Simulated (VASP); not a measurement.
# Mg3TiN3 (P6/mmm) in VASP: notebook

Mg3TiN3 is run at these levels: PBE; tasks: single point.

All numbers are computed with VASP 6.6.1; they aren't measurements. Logs are shortened: lines on timing, memory, paths and dates and some standing lists are left out, and cuts for length are marked.

**1. The cell of the first run**

Symmetry: P6/mmm, No. 191, hexagonal system. Conventional cell: a = 6.683 Å, b = 6.683 Å, c = 3.783 Å, α = 90.00°, β = 90.00°, γ = 120.00°. Within 2.6 Å of Mg (site symmetry mmm) lie 2 N at 1.93 Å. Ti (site symmetry 6/mmm) has 2 N at 1.89 Å within 2.5 Å. Within 2.5 Å of N (site symmetry 6/mmm) lie 2 Ti at 1.89 Å. Within 2.6 Å of N (site symmetry -6m2) lie 3 Mg at 1.93 Å.

The cell was generated, and may not be a known phase.

**2. Single point, PBE, collinear spin**

INCAR

```
ALGO = Normal
EDIFF = 1E-6
ENCUT = 600
GGA = PE
GGA_COMPAT = F
ISIF = 2
ISMEAR = 0
ISPIN = 2
LASPH = T
LCHARG = F
LMAXMIX = 4
LORBIT = 11
LREAL = F
LWAVE = F
MAGMOM = 0 0 0 1 0 0 0
NBANDS = 30
NELM = 200
PREC = Accurate
SIGMA = 0.15
```

KPOINTS

```
k-points
0
Gamma
  3 3 3
```

POSCAR

```
Mg3TiN3
1.0
    6.6834517640      0.0000000000      0.0000000000
   -3.3417258820      5.7880390126      0.0000000000
    0.0000000000      0.0000000000      3.7826144377
Mg Ti N
3 1 3
Direct
    0.5000000000      0.0000000000      0.5000000000
    0.0000000000      0.5000000000      0.5000000000
    0.5000000000      0.5000000000      0.5000000000
    0.0000000000      0.0000000000      0.5000000000
    0.0000000000      0.0000000000      0.0000000000
    0.3333333333      0.6666666667      0.5000000000
    0.6666666667      0.3333333333      0.5000000000
```

Potentials or basis: VASP PAW PBE potentials, release 64 (Mg, Ti_sv, N).

Started as:

```
$ cat potpaw_PBE.64/Mg/POTCAR potpaw_PBE.64/Ti_sv/POTCAR potpaw_PBE.64/N/POTCAR > POTCAR
$ mpirun -np 1 vasp_std > vasp.out
```

OUTCAR:

```text
EDIFF = 1E-6
   ENCUT = 600
   GGA = PE
   ISIF = 2
   ISMEAR = 0
   ISPIN = 2
   LASPH = T
   LORBIT = 11
   LREAL = F
   NELM = 200
   PREC = Accurate

 ion  position               nearest neighbor table
   1  0.500  0.000  0.500-   6 1.93   7 1.93   2 3.34   3 3.34   3 3.34   2 3.34
   2  0.000  0.500  0.500-   6 1.93   7 1.93   3 3.34   3 3.34   1 3.34   1 3.34
   3  0.500  0.500  0.500-   6 1.93   7 1.93   2 3.34   2 3.34   1 3.34   1 3.34
   4  0.000  0.000  0.500-   5 1.89   5 1.89
   5  0.000  0.000  0.000-   4 1.89   4 1.89
   6  0.333  0.667  0.500-   2 1.93   1 1.93   3 1.93
   7  0.667  0.333  0.500-   2 1.93   1 1.93   3 1.93

  LATTYP: Found a hexagonal cell.
 ALAT       =     6.6834517640
 C/A-ratio  =     0.5659671935

  Lattice vectors:

 A1 = (   6.6834517640,   0.0000000000,   0.0000000000)
 A2 = (  -3.3417258820,   5.7880390126,   0.0000000000)
 A3 = (   0.0000000000,   0.0000000000,   3.7826144377)

Analysis of symmetry for initial positions (statically):
=====================================================================
 Subroutine PRICEL returns:
 Original cell was already a primitive cell.

 Routine SETGRP: Setting up the symmetry group for a
 hexagonal supercell.

 Subroutine GETGRP returns: Found 24 space group operations
 (whereof 24 operations were pure point group operations)
 out of a pool of 24 trial point group operations.

The static configuration has the point symmetry D_6h.

Analysis of symmetry for dynamics (positions and initial velocities):
=====================================================================
 Subroutine PRICEL returns:
 Original cell was already a primitive cell.

 Routine SETGRP: Setting up the symmetry group for a
 hexagonal supercell.

 Subroutine GETGRP returns: Found 24 space group operations
 (whereof 24 operations were pure point group operations)
 out of a pool of 24 trial point group operations.

The dynamic configuration has the point symmetry D_6h.

Analysis of structural, dynamic, and magnetic symmetry:
=====================================================================
 Subroutine PRICEL returns:
 Original cell was already a primitive cell.

 Routine SETGRP: Setting up the symmetry group for a
 hexagonal supercell.

 Subroutine GETGRP returns: Found 24 space group operations
 (whereof 24 operations were pure point group operations)
[... 129 lines left out ...]
 NGX is ok and might be reduce to    54

 number of electron      33.0000010 magnetization       1.5363742

 Free energy of the ion-electron system (eV)
  ---------------------------------------------------
  ext. energy  EPLUGINS =         0.00000000
  ---------------------------------------------------
  free energy    TOTEN  =       -35.18096520 eV

  energy without entropy =      -35.09023957  energy(sigma->0) =      -35.13560238

 E-fermi :   1.2346     XC(G=0):  -8.0527

 val. band max:        1.2272670928   @ k =   0.3333   0.3333   0.0000
 cond. band min:       1.2516815499   @ k =   0.0000   0.0000   0.0000
 fundamental gap:      0.0244144571
 Fermi energy:         1.2346188476

 spin component 1

 k-point     1 :       0.0000    0.0000    0.0000
  band No.  band energies     occupation
      1     -56.3462      1.00000
      2     -32.8295      1.00000
      3     -32.8295      1.00000
      4     -32.2234      1.00000
      5     -11.7097      1.00000
      6     -11.4912      1.00000
[... 175 lines left out ...]
     27       7.3421      0.00000
     28       7.3421      0.00000
 Fermi energy:         1.2346188476

 spin component 2

 k-point     1 :       0.0000    0.0000    0.0000
  band No.  band energies     occupation
      1     -55.6430      1.00000
      2     -31.9853      1.00000
      3     -31.9853      1.00000
      4     -31.8001      1.00000
      5     -11.6733      1.00000
      6     -11.2703      1.00000
[... 175 lines left out ...]
     27       7.5037      0.00000
     28       7.5600      0.00000
 [bands above 28 left out]

------------------------ aborting loop because EDIFF is reached ----------------------------------------

  FORCE on cell =-STRESS in cart. coord.  units (eV):
  Direction    XX          YY          ZZ          XY          YZ          ZX
  --------------------------------------------------------------------------------------
  -------------------------------------------------------------------------------------
  Total        0.2101372      0.2101372     -0.2291824      0.0000000      0.0000000      0.0000000
  in kB        2.3008544      2.3008544     -2.5093863      0.0000000      0.0000000      0.0000000
  external PRESSURE =       0.6974409 kB  Pullay stress =       0.0000000 kB

 VOLUME and BASIS-vectors are now :
 -----------------------------------------------------------------------------
  energy-cutoff  :      600.00
  volume of cell :      146.33
      direct lattice vectors                 reciprocal lattice vectors
     6.683451764  0.000000000  0.000000000     0.149623284  0.086385043  0.000000000
    -3.341725882  5.788039013  0.000000000     0.000000000  0.172770086  0.000000000
     0.000000000  0.000000000  3.782614438     0.000000000  0.000000000  0.264367415

 POSITION                                       TOTAL-FORCE (eV/Angst)
 -----------------------------------------------------------------------------------
      3.34173      0.00000      1.89131         0.000000      0.000000      0.000000
     -1.67086      2.89402      1.89131         0.000000      0.000000      0.000000
      1.67086      2.89402      1.89131         0.000000      0.000000      0.000000
      0.00000      0.00000      1.89131         0.000000      0.000000      0.000000
      0.00000      0.00000      0.00000         0.000000      0.000000      0.000000
     -0.00000      3.85869      1.89131         0.000000     -0.000000     -0.000000
      3.34173      1.92935      1.89131        -0.000000      0.000000      0.000000
 -----------------------------------------------------------------------------------
    total drift:                                0.000000      0.000000      0.000000

  FREE ENERGIE OF THE ION-ELECTRON SYSTEM (eV)
  ---------------------------------------------------
  free  energy   TOTEN  =       -35.1809651956 eV

  energy  without entropy=      -35.0902395738  energy(sigma->0) =      -35.13560238

 total charge

# of ion       s       p       d       tot
------------------------------------------
    1        0.199   0.170   0.048   0.417
    2        0.199   0.170   0.048   0.417
    3        0.199   0.170   0.048   0.417
    4        2.194   6.200   1.878  10.272
    5        1.289   2.356   0.000   3.644
    6        1.266   2.371   0.000   3.637
    7        1.266   2.371   0.000   3.637
--------------------------------------------------
tot          6.611  13.808   2.022  22.442

 magnetization (x)

# of ion       s       p       d       tot
------------------------------------------
    1       -0.000   0.001   0.003   0.004
    2       -0.000   0.001   0.003   0.004
    3       -0.000   0.001   0.003   0.004
    4        0.039   0.011   0.673   0.723
    5       -0.002  -0.038   0.000  -0.039
    6        0.008   0.156   0.000   0.164
    7        0.008   0.156   0.000   0.164
--------------------------------------------------
tot          0.053   0.290   0.683   1.026
```

OSZICAR:

```text
N       E                     dE             d eps       ncg     rms          rms(c)
DAV:   1     0.263626323627E+03    0.26363E+03   -0.15021E+04   720   0.109E+03
DAV:   2    -0.118503410227E+02   -0.27548E+03   -0.24918E+03   844   0.278E+02
[... 22 lines left out ...]
DAV:  25    -0.351809471752E+02   -0.95312E-04   -0.76933E-05   902   0.447E-02    0.545E-02
DAV:  26    -0.351809634759E+02   -0.16301E-04   -0.28006E-05   904   0.364E-02    0.334E-02
DAV:  27    -0.351809641208E+02   -0.64489E-06   -0.29571E-05   920   0.236E-02    0.774E-03
DAV:  28    -0.351809605809E+02    0.35399E-05   -0.91164E-06   800   0.207E-02    0.123E-02
DAV:  29    -0.351809647629E+02   -0.41820E-05   -0.61969E-06   806   0.129E-02    0.770E-03
DAV:  30    -0.351809651956E+02   -0.43270E-06   -0.21097E-06   754   0.721E-03
   1 F= -.35180965E+02 E0= -.35135602E+02  d E =-.907256E-01  mag=     1.5369
```

stdout:

```text
POSCAR found type information on POSCAR MgTiN
 POSCAR found :  3 types and       7 ions
 scaLAPACK will be used
 LDA part: xc-table for (Slater+PW92), standard interpolation
 POSCAR, INCAR and KPOINTS ok, starting setup
 FFT: planning ... GRIDC
 FFT: planning ... GRID_SOFT
 FFT: planning ... GRID
 WAVECAR not read
 entering main loop
```

Run time: 97 s. Hardware: 1 thread of AMD EPYC 9R45 (Zen 5), shared host; peak memory 0.34 GiB.

What came out:

```yaml
Free_energy: -35.1810 eV
Pressure: 0.1 GPa
Net_moment: 1.54 μB per cell
Site_moments: Mg +0.00; Ti +0.72; N -0.04, +0.16 (each value once) μB
Valence_electrons_inside_the_program's_atomic_spheres: Mg 0.42; Ti 10.27; N 3.64
```

Caveat: the k points lie up to 0.55 Å⁻¹ apart.

**3. Single point, PBE, collinear spin**

INCAR

```
PREC = Accurate
ENCUT = 600
EDIFF = 1E-6
ISMEAR = 0
SIGMA = 0.15
LREAL = False
LASPH = True
NELM = 200
ALGO = Normal
ISIF = 2
LWAVE = False
LCHARG = False
ISPIN = 2
MAGMOM = 0 0 0 1 0 0 0
LORBIT = 11
LMAXMIX = 4
GGA = PE
NBANDS = 30
GGA_COMPAT = False
```

KPOINTS

```
Automatic mesh
0
Gamma
  3 3 3
```

POSCAR

```
Mg3TiN3
1.0
    6.6856798752      0.0000000000      0.0000000000
   -3.3428399376      5.7899686135      0.0000000000
    0.0000000000      0.0000000000      3.7824773361
Mg Ti N
3 1 3
Direct
    0.5000000000      0.0000000000      0.0000000000
    0.0000000000      0.5000000000      0.0000000000
    0.5000000000      0.5000000000      0.0000000000
    0.0000000000      0.0000000000      0.0000000000
    0.3333333333      0.6666666667      0.0000000000
    0.6666666667      0.3333333333      0.0000000000
    0.0000000000      0.0000000000      0.5000000000
```

Potentials or basis: VASP PAW PBE potentials, release 64 (Mg, Ti_sv, N).

Started as:

```
$ cat potpaw_PBE.64/Mg/POTCAR potpaw_PBE.64/Ti_sv/POTCAR potpaw_PBE.64/N/POTCAR > POTCAR
$ mpirun -np 1 vasp_std > vasp.out
```

Wall time 89 s (1 thread of AMD EPYC 9R45 (Zen 5), shared host); peak memory 0.33 GiB.

Results (log left out):

| Property | Result |
| --- | --- |
| Free energy | -35.1812 eV |
| Pressure | 0.0 GPa |
| Net moment | 1.54 μB per cell |
| Site moments | Mg +0.00; Ti +0.72; N +0.17, -0.04 (each value once) μB |
| Valence electrons inside the program's atomic spheres | Mg 0.42; Ti 10.27; N 3.64 |

Stress tensor (GPa, compression positive):
```
 0.17  0.00  0.00
 0.00  0.17  0.00
 0.00  0.00 -0.26
```

Levels at points of the mesh, in eV from the Fermi level:
Spin up:
```csv
k point,band 15,band 16,band 17,band 18,band 19,band 20
"(0.00, 0.00, 0.00)",-0.67,-0.41,-0.21,0.19,0.19,0.92
```
Spin down:
| k point | band 13 | band 14 | band 15 | band 16 | band 17 | band 18 | band 19 | band 20 |
| --- | --- | --- | --- | --- | --- | --- | --- | --- |
| (0.00, 0.00, 0.00) | -0.92 | -0.92 | -0.36 | 0.02 | 0.12 | 1.10 | 1.10 | 1.36 |

Caveat: the k points lie up to 0.55 Å⁻¹ apart.

[end of part 1 of 2]
